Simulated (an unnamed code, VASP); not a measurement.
## Two plane-wave programs on Nb

```
CELL_PARAMETERS angstrom
0.00000 2.27999 2.27999
2.27999 0.00000 2.27999
2.27999 2.27999 0.00000
ATOMIC_POSITIONS crystal
Nb 0.00000 0.00000 0.00000
```

Alike in both runs: task single point; functional PBE; k mesh 6 × 6 × 6; occupations gaussian, width 0.1 eV; no spin polarisation.

|  | VASP | unnamed code |
| --- | --- | --- |
| version | VASP 6.6.1 | unnamed code |
| potentials or method | VASP PAW PBE potentials, release 64 (Nb_sv), cutoff 500 eV | scalar-relativistic, plane waves, PAW |
| valence electrons in the cell | 13 | 13 |

|  | VASP | unnamed code | unnamed code less VASP |
| --- | --- | --- | --- |
| gap on the k mesh at the Fermi level (eV) | none | none | - |
| pressure (GPa) | -24.6 | -24.3 | +0.23 |

A gap of «none» marks a metal or a gap that the smearing closes.

The k mesh is coarse, so the values compare programs but aren't converged.

Cost of the runs:

|  | VASP | unnamed code |
| --- | --- | --- |
| wall time | not given | 0.27 s |
| run on | 1 core | 2 threads |
| processor | Intel Xeon Platinum 8259CL (Skylake/Cascade Lake) | Arm Neoverse V2 |
| launch command | `mpirun -np 1 vasp_std > vasp.out` | `dft run input.yaml --threads 2 --pin off --max-ram 5120MiB --backend cpu --events-out ev --progress --plain --runs-dir out` |

Each time is that of a single run on a host shared with other jobs, which can slow it. A time includes anything else that the run computed. The unnamed code was a development build. These times show the scale of the cost.
